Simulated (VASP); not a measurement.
# Co14NiW5 in VASP: notebook, part 2 of 3

VASP 6.6.1. Earlier steps stand in the parts before.

### 3 Single point, PBE

INCAR

```
SYSTEM = Co14NiW5
ALGO = Normal
EDIFF = 1E-6
ENCUT = 400
GGA = PE
GGA_COMPAT = .False.
ISIF = 2
ISMEAR = -1
ISYM = -1
LASPH = .True.
LCHARG = .False.
LREAL = Auto
LWAVE = .False.
NBANDS = 119
NELM = 120
PREC = Accurate
SIGMA = 0.2809
```

KPOINTS

```
explicit points
1
Reciprocal
  0.25000000   0.25000000   0.25000000 1
```

POSCAR

```
Co14NiW5
1.0
    6.4067140000     -0.0639040000     -0.2633820000
   -0.0639040000      6.1558140000      0.0545630000
   -0.2633820000      0.0545630000      6.6380590000
Co W Ni
14 5 1
Direct
    0.7521802822      0.9713740960      0.5623970294
    0.4840406079      0.2816011911      0.5876798591
    0.2828761738      0.5134962914      0.8117269814
    0.3449127619      0.3404697701      0.2475986973
    0.5824377788      0.6505111663      0.6173846581
    0.5683806328      0.0739170911      0.1782147597
    0.3075990209      0.6991595099      0.1268608497
    0.9008350662      0.2100149470      0.8768398557
   -0.0051224691      0.6189262975      0.0375801659
    0.5836350115      0.4421398801      0.9730357140
    0.2969329019      0.9586745300      0.4416932153
    0.7864254245      0.7291237714      0.2652605409
    0.8971676390      0.4979992046      0.7020348081
    0.2858629388      0.1006991257      0.9396238729
    0.1491480981      0.5834696969      0.4470471063
    0.0528757611      0.8582942960      0.7632998459
    0.5804735595      0.8622320736      0.8634113253
    0.9795503439      1.0724227286      0.1916562247
    0.7865175593      0.3223173037      0.3592223222
    0.1113399335      0.1596928267      0.5850251730
```

Potentials or basis: VASP PAW PBE potentials, release 64 (Co, W_sv, Ni).

Launch:

```
> cat potpaw_PBE.64/Co/POTCAR potpaw_PBE.64/W_sv/POTCAR potpaw_PBE.64/Ni/POTCAR > POTCAR
> mpirun -np 1 vasp_std > vasp.out
```

OUTCAR:

```text
SYSTEM = Co14NiW5
   EDIFF = 1E-6
   ENCUT = 400
   GGA = PE
   ISIF = 2
   ISMEAR = -1
   ISYM = -1
   LASPH = .True.
   LREAL = Auto
   NELM = 120
   PREC = Accurate

 ion  position               nearest neighbor table
   1  0.752  0.971  0.562-   5 2.27  16 2.36  17 2.44  12 2.52  19 2.54  20 2.55   2 2.61   8 2.68
                             6 2.79  11 2.96  18 3.01
   2  0.484  0.282  0.588-   5 2.35   4 2.39  11 2.47  20 2.49   3 2.53  19 2.56   1 2.61  10 2.78
                            14 2.94  15 2.95  13 2.99   6 3.12  17 3.18
   3  0.283  0.513  0.812-  10 2.18   7 2.40  13 2.52   5 2.52   2 2.53  15 2.54   9 2.57  16 2.61
                            14 2.67  20 2.82  17 2.85   4 3.07   8 3.10
   4  0.345  0.340  0.248-   6 2.28   7 2.35   2 2.39  15 2.45  10 2.54  14 2.54  11 2.69  18 2.84
                            19 2.87  20 2.98   3 3.07   9 3.08
   5  0.582  0.651  0.617-  17 2.11  13 2.27   1 2.27   2 2.35   3 2.52  10 2.67  12 2.80  11 2.83
                            15 2.94  19 3.05
   6  0.568  0.074  0.178-   4 2.28  14 2.32  19 2.33  17 2.49  12 2.60  10 2.63  18 2.63  11 2.64
                             1 2.79   7 2.83   2 3.12
   7  0.308  0.699  0.127-   9 2.10   4 2.35   3 2.40  15 2.52  11 2.66  10 2.67  17 2.74  14 2.75
                             6 2.83  16 2.97  18 3.20
   8  0.901  0.210  0.877-  13 2.10  18 2.27  20 2.48  16 2.54  14 2.57  10 2.64   1 2.68   9 2.79
[... 288 lines left out ...]
    115      10.3907      0.07996
 [bands above 115 left out]

------------------------ aborting loop because EDIFF is reached ----------------------------------------

  FORCE on cell =-STRESS in cart. coord.  units (eV):
  Direction    XX          YY          ZZ          XY          YZ          ZX
  --------------------------------------------------------------------------------------
  -------------------------------------------------------------------------------------
  Total       -4.4330839      8.1849672      1.5140578     -2.6524637      6.5744955     -3.5442488
  in kB      -27.1792374     50.1820340      9.2826882    -16.2622548     40.3082323    -21.7297897
  external PRESSURE =      10.7618283 kB  Pullay stress =       0.0000000 kB

 VOLUME and BASIS-vectors are now :
 -----------------------------------------------------------------------------
  energy-cutoff  :      400.00
  volume of cell :      261.32
      direct lattice vectors                 reciprocal lattice vectors
     6.406714000 -0.063904000 -0.263382000     0.156356410  0.001568274  0.006190950
    -0.063904000  6.155814000  0.054563000     0.001568274  0.162475619 -0.001273279
    -0.263382000  0.054563000  6.638059000     0.006190950 -0.001273279  0.150902554

 POSITION                                       TOTAL-FORCE (eV/Angst)
 -----------------------------------------------------------------------------------
      4.60880      5.96222      3.58812        -0.021000      1.283063     -1.185827
      2.92833      1.73462      3.78893         0.386330     -0.714728      1.009189
      1.56570      3.18720      5.34181        -1.173825     -0.109862     -0.680146
      2.12279      2.08734      1.57131        -0.526823     -0.062490     -0.228933
      3.52733      4.00089      3.98033        -1.231016     -2.230044     -3.119195
      3.58979      0.42842      1.03733         0.123727     -1.752662      0.427061
[... 12 lines left out ...]
      4.92378      1.95346      2.19497        -2.558927      3.592403      1.232181
      0.54903      1.00784      3.86282        -1.319596      4.761113     -0.315341
 -----------------------------------------------------------------------------------
    total drift:                                0.008157     -0.006277     -0.002496

  FREE ENERGIE OF THE ION-ELECTRON SYSTEM (eV)
  ---------------------------------------------------
  free  energy   TOTEN  =      -161.2486541780 eV

  energy  without entropy=     -153.2992299989  energy(sigma->0) =     -157.27394209
```

OSZICAR:

```text
N       E                     dE             d eps       ncg     rms          rms(c)
DAV:   1     0.217598338739E+04    0.21760E+04   -0.81470E+04   246   0.185E+03
DAV:   2     0.113377820148E+03   -0.20626E+04   -0.20157E+04   238   0.559E+02
DAV:   3    -0.141183308191E+03   -0.25456E+03   -0.22912E+03   253   0.212E+02
[... 26 lines left out ...]
DAV:  30    -0.161248661072E+03    0.34716E-04   -0.11775E-04   412   0.101E-01    0.318E-02
DAV:  31    -0.161248661864E+03   -0.79142E-06   -0.32782E-05   348   0.518E-02    0.349E-02
DAV:  32    -0.161248656598E+03    0.52659E-05   -0.16796E-05   348   0.383E-02    0.146E-02
DAV:  33    -0.161248654409E+03    0.21887E-05   -0.27774E-06   140   0.128E-02    0.737E-03
DAV:  34    -0.161248654178E+03    0.23115E-06   -0.18648E-06   156   0.779E-03
   1 F= -.16124865E+03 E0= -.15727394E+03  d E =-.794942E+01
```

It took 4.2 min on 1 thread of AMD EPYC 7R13, shared host; peak memory 0.25 GiB.

What came out:

- Free energy: -161.2487 eV
- Pressure: 1.1 GPa
- Largest force: 4.979 eV/Å

Forces in eV/Å, atoms in the order of the input:
```
Co  -0.021  1.283 -1.186
Co   0.386 -0.715  1.009
Co  -1.174 -0.110 -0.680
Co  -0.527 -0.062 -0.229
Co  -1.231 -2.230 -3.119
Co   0.124 -1.753  0.427
Co   2.331  1.776  0.362
Co  -1.182 -0.896 -0.093
Co  -1.744 -1.883  0.382
Co   1.488 -0.256  0.858
Co   3.032 -2.436 -1.665
Co  -1.571  0.030  0.650
Co  -0.520  0.736 -1.241
Co   0.507  1.407 -0.373
W    0.348  0.698 -0.548
W    0.080 -2.075  1.747
W    0.200  1.796  3.142
W    3.352 -3.664 -0.358
W   -2.559  3.592  1.232
Ni  -1.320  4.761 -0.315
```

Stress tensor (GPa, compression positive):
```
-2.72 -1.63 -2.17
-1.63  5.02  4.03
-2.17  4.03  0.93
```

Levels at points of the mesh, in eV from the Fermi level:
| k point | band 102 | band 103 | band 104 | band 105 | band 106 | band 107 |
| --- | --- | --- | --- | --- | --- | --- |
| (0.25, 0.25, 0.25) | -0.16 | -0.11 | -0.03 | 0.02 | 0.06 | 0.12 |

Caveat: the atoms stand as in a frame of molecular dynamics; spin-orbit coupling is left out, which moves the levels of the heavy elements; the run has no spin polarisation.

### 4 Single point, PBE

INCAR

```
ALGO = Normal ; EDIFF = 1E-6
ENCUT = 400 ; GGA = PE
GGA_COMPAT = False ; ISIF = 2
ISMEAR = -1 ; ISYM = -1
LASPH = True ; LCHARG = False
LREAL = Auto ; LWAVE = False
NBANDS = 119 ; NELM = 120
PREC = Accurate ; SIGMA = 0.2809
```

KPOINTS is that of step 3.

POSCAR

```
Co14NiW5
1.0
    6.4067140000     -0.0639040000     -0.2633820000
   -0.0639040000      6.1558140000      0.0545630000
   -0.2633820000      0.0545630000      6.6380590000
Co W Ni
14 5 1
Direct
    0.7606318146      1.0235723590      0.5531286405
    0.5227186522      0.2683215274      0.6255594077
    0.2518914093      0.4622198057      0.8332517930
    0.3253719412      0.3900819642      0.1459331817
    0.5537091078      0.6328767173      0.5474198647
    0.5712923264      0.0335090745      0.2096885189
    0.3193517811      0.7686520298      0.1053814903
    0.9268759222      0.1737581695      0.9270037623
   -0.0314629091      0.5811109694      0.0748374002
    0.6092502033      0.3763925551      1.0113440435
    0.3518974311      0.9717204423      0.4328821824
    0.6699489676      0.7067420175      0.2155492342
    0.8545542640      0.5233749706      0.6788201645
    0.1960470415      0.1283192133      0.7804186104
    0.1597085611      0.6181507670      0.3983444859
    0.0657880161      0.8404159184      0.7532218026
    0.6416335646      0.9234055728      0.8670160891
    1.0128087063      0.9713371533      0.2237904956
    0.7690371658      0.3722974260      0.3538999702
    0.0501983776      0.2242578664      0.4789722669
```

Potentials or basis: VASP PAW PBE potentials, release 64 (Co, W_sv, Ni).

Launch:

```
> cat potpaw_PBE.64/Co/POTCAR potpaw_PBE.64/W_sv/POTCAR potpaw_PBE.64/Ni/POTCAR > POTCAR
> mpirun -np 1 vasp_std > vasp.out
```

OUTCAR:

```text
EDIFF = 1E-6
   ENCUT = 400
   GGA = PE
   ISIF = 2
   ISMEAR = -1
   ISYM = -1
   LASPH = True
   LREAL = Auto
   NELM = 120
   PREC = Accurate

 ion  position               nearest neighbor table
   1  0.761  0.024  0.553-   2 2.25  20 2.29  17 2.35   6 2.50  19 2.50  16 2.55  11 2.69   5 2.72
                             8 2.79  18 2.85  12 3.01
   2  0.523  0.268  0.626-   1 2.25   5 2.30  11 2.44  14 2.54  19 2.56   3 2.62  13 2.62  10 2.67
                            17 2.72
   3  0.252  0.462  0.833-  14 2.11   4 2.13  10 2.55   2 2.62   7 2.64   9 2.64  16 2.66  13 2.70
                             8 2.81   5 2.98  20 2.98  15 3.04
   4  0.325  0.390  0.146-  10 2.10   3 2.13   7 2.34  15 2.52   9 2.60   6 2.74  12 2.93  14 2.99
                            19 3.06  20 3.09   8 3.12  18 3.29
   5  0.554  0.633  0.547-  13 2.17   2 2.30  12 2.42  11 2.55  19 2.57  15 2.64   1 2.72  17 2.81
                             3 2.98
   6  0.571  0.034  0.210-  12 2.12  11 2.15   7 2.34  17 2.47  10 2.49   1 2.50  19 2.58   4 2.74
                            18 2.86
   7  0.319  0.769  0.105-   4 2.34  12 2.34   6 2.34  15 2.43   9 2.50  11 2.52  18 2.53   3 2.64
                            16 2.77  17 2.84
   8  0.927  0.174  0.927-  14 2.08  18 2.35  17 2.38  10 2.52  16 2.58   9 2.71  13 2.71   1 2.79
                             3 2.81   4 3.12
[... 286 lines left out ...]
    114      10.3250      0.11362
    115      10.4219      0.08182
 [bands above 115 left out]

------------------------ aborting loop because EDIFF is reached ----------------------------------------

  FORCE on cell =-STRESS in cart. coord.  units (eV):
  Direction    XX          YY          ZZ          XY          YZ          ZX
  --------------------------------------------------------------------------------------
  -------------------------------------------------------------------------------------
  Total        7.8742256     21.3822075      3.5757840      1.0907820      1.0392123      1.5767246
  in kB       48.2768778    131.0943150     21.9231317      6.6875848      6.3714105      9.6668986
  external PRESSURE =      67.0981081 kB  Pullay stress =       0.0000000 kB

 VOLUME and BASIS-vectors are now :
 -----------------------------------------------------------------------------
  energy-cutoff  :      400.00
  volume of cell :      261.32
      direct lattice vectors                 reciprocal lattice vectors
     6.406714000 -0.063904000 -0.263382000     0.156356410  0.001568274  0.006190950
    -0.063904000  6.155814000  0.054563000     0.001568274  0.162475619 -0.001273279
    -0.263382000  0.054563000  6.638059000     0.006190950 -0.001273279  0.150902554

 POSITION                                       TOTAL-FORCE (eV/Angst)
 -----------------------------------------------------------------------------------
      4.72596      0.12668      3.47265        -0.399036     -1.692831     -0.683045
      3.16700      1.65247      4.02947        -1.119207      0.098725      0.621615
      1.36480      2.87471      5.49005         0.043249      3.248867     -1.701931
      2.02120      2.38844      0.90430        -1.593339     -1.630770      3.226343
      3.36283      3.89036      3.52250        -1.633739      1.612121      0.139230
      3.60274      0.18121      1.24329         0.535031      3.255845     -0.324600
[... 12 lines left out ...]
      4.81000      2.26196      2.16697        -3.382273      0.314283     -1.739129
      0.18112      1.40342      3.17846         4.762684      0.046309      1.623257
 -----------------------------------------------------------------------------------
    total drift:                                0.005430     -0.003323     -0.001936

  FREE ENERGIE OF THE ION-ELECTRON SYSTEM (eV)
  ---------------------------------------------------
  free  energy   TOTEN  =      -158.5735944965 eV

  energy  without entropy=     -150.6394751399  energy(sigma->0) =     -154.60653482
```

stdout:

```text
POSCAR found type information on POSCAR CoW Ni
 POSCAR found :  3 types and      20 ions
 scaLAPACK will be used
 LDA part: xc-table for (Slater+PW92), standard interpolation
 POSCAR, INCAR and KPOINTS ok, starting setup
 FFT: planning ... GRIDC
 FFT: planning ... GRID_SOFT
 FFT: planning ... GRID
 WAVECAR not read
 entering main loop
```

Wall time 3.5 min (1 thread of AMD EPYC 7R13, shared host); peak memory 0.25 GiB.

What came out:

- Free energy: -158.5736 eV
- Pressure: 6.7 GPa
- Largest force: 8.152 eV/Å

Forces in eV/Å, atoms in the order of the input:
```
Co  -0.399 -1.693 -0.683
Co  -1.119  0.099  0.622
Co   0.043  3.249 -1.702
Co  -1.593 -1.631  3.226
Co  -1.634  1.612  0.139
Co   0.535  3.256 -0.325
Co  -0.523  0.659 -1.637
Co  -2.453  2.148  1.192
Co  -0.204 -0.591 -1.460
Co   1.842  0.043 -2.843
Co  -0.422  0.158  1.639
Co   0.686 -0.383 -0.370
Co   1.219 -0.692  1.674
Co   7.235  3.712  0.565
W    0.054 -1.223  2.087
W   -2.416 -7.028 -0.543
W   -0.830 -1.451  0.000
W   -1.402 -0.605 -1.464
W   -3.382  0.314 -1.739
Ni   4.763  0.046  1.623
```

Caveat: atoms lie so close that the PAW spheres overlap strongly, which falsifies energies and pressures; the atoms stand as in a frame of molecular dynamics; spin-orbit coupling is left out, which moves the levels of the heavy elements; the run has no spin polarisation. Spin polarisation is off, so any magnetic state and its effect on volume and gap are missing.

(Continued in part 3 of 3.)
